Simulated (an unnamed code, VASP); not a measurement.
# Fe: VASP beside the unnamed code

```xyz
8
Lattice="4.5503 0.0000 0.0000 0.0000 4.5503 0.0000 0.0000 0.0000 4.5503" Properties=species:S:1:pos:R:3 pbc="T T T"
Fe    0.0000    0.0000    0.0000
Fe    2.2751    2.2751    2.2751
Fe    1.1376    0.0000    2.2751
Fe    3.4127    0.0000    2.2751
Fe    2.2751    1.1376    0.0000
Fe    2.2751    3.4127    0.0000
Fe    0.0000    2.2751    1.1376
Fe    0.0000    2.2751    3.4127
```

Alike in both runs: task relaxation of cell and atoms; functional LDA; k mesh 6 × 6 × 6; occupations fermi-dirac, width 0.05 eV; collinear spin.

```csv
,VASP,unnamed code
version,VASP 6.6.1,unnamed code
potentials or method,"VASP PAW LDA potentials, release 64 (Fe), cutoff 600 eV","plane waves (420 eV) with PAW, scalar-relativistic"
valence electrons in the cell,64,128
```

```csv
,VASP,unnamed code,unnamed code less VASP
net moment per atom (μB),0.63,1.92,+1.295
size of the moment on the site where the two differ most (μB),1.13,1.95,+0.821
relaxed volume (Å³/atom),9.96,10.50,+0.542
relaxed length of the cell vector where the two differ most in proportion (Å),4.303,4.380,+0.0766
```

The net moments are unlike, so the other rows may belong to different states. The unnamed code warns that its potentials were made for another functional, while VASP's fit it. LDA's correlation is that of Perdew and Zunger in VASP and of Perdew and Wang (1992) in the unnamed code. Site moments also hang on the region over which each program counts them. VASP's potentials hold 64 valence electrons a cell and the unnamed code's 128, so a difference there can come from the potentials and not from the codes.

Noted on VASP's run: the volume moved by over 15 %.

Time and hardware:

|  | VASP | unnamed code |
| --- | --- | --- |
| wall time | not given | 38 s |
| run on | 1 core | 4 threads |
| processor | virtual AMD Turin | Intel Xeon 6975P-C (Granite Rapids) |
| launch command | `mpirun -np 1 vasp_std > vasp.out` | `dft run input.yaml --threads 4 --pin off --max-ram 8192MiB --backend cpu --events-out ev --progress --plain --runs-dir out` |

Each run was timed once on a host shared with other jobs, which can slow it. The unnamed code's time covers its whole relaxation, of 8 steps. The unnamed code was a development build. These times show the scale of the cost.
